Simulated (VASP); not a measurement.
KBr: single point with LDA

Crystal: KBr.

```xyz
4
Lattice="3.7661 0.0000 0.0000 0.0000 3.7661 0.0000 0.0000 0.0000 7.5321" Properties=species:S:1:pos:R:3 pbc="T T T"
K     0.0000    0.0000    0.0000
K     0.0000    0.0000    3.7661
Br    1.4449    1.8830    1.8830
Br    2.3212    1.8830    5.6491
```

This cell differs from its parent crystal: atoms displaced along a vibrational mode, the cell strained.

```json
{
  "Program": "VASP 6.6.1",
  "Task": "single point",
  "Functional": "LDA",
  "Potentials or basis": "VASP PAW LDA potentials, release 64 (K_sv, Br)",
  "Cutoff": "520 eV",
  "k mesh": "6 × 6 × 4",
  "Occupations": "gaussian, width 0.05 eV",
  "Spin": "no spin polarisation",
  "Dipole correction": "no",
  "Further INCAR settings": "ALGO = Normal; EDIFF = 1e-06; NBANDS = 24"
}
```

```yaml
Pressure: 3.4 GPa
Largest_force: 0.637 eV/Å
Band_gap_on_the_k_mesh: 4.22 eV (least direct gap 4.43 eV)
```

Forces in eV/Å, atoms in the order of the input:
```
K    0.000  0.000  0.000
K    0.000  0.000  0.000
Br   0.637  0.000  0.000
Br  -0.637  0.000  0.000
```

Stress tensor (GPa, compression positive):
```
2.58 0.00 0.00
0.00 4.13 0.00
0.00 0.00 3.52
```

Levels at points of the mesh, in eV from the valence-band top:
```tsv
k point	band 14	band 15	band 16	band 17	band 18	band 19
(0.00, 0.00, 0.00)	-0.42	-0.32	-0.21	4.22	5.14	5.72
(0.50, 0.00, 0.00)	-0.75	-0.46	-0.02	5.36	6.20	6.88
(0.00, 0.50, 0.00)	-0.66	-0.24	-0.03	5.02	6.26	6.48
(0.50, 0.50, 0.00)	-1.76	-1.72	-0.19	4.89	6.47	7.21
(0.00, 0.00, 0.50)	-0.41	-0.34	-0.34	5.52	5.52	5.98
(0.50, 0.00, 0.50)	-1.10	-0.25	-0.25	5.84	5.84	6.89
(0.00, 0.50, 0.50)	-1.30	-0.06	-0.06	5.97	5.97	6.77
(0.50, 0.50, 0.50)	-1.94	-1.17	-1.17	5.86	5.86	7.00
```

It took 2.8 min on 1 thread of Intel Xeon 8259CL (shared host), peak memory 0.21 GiB.

Caveat: the cell differs from its parent crystal (atoms displaced along a vibrational mode, the cell strained); the cell stands under pressure. A k mesh can miss the band edges.
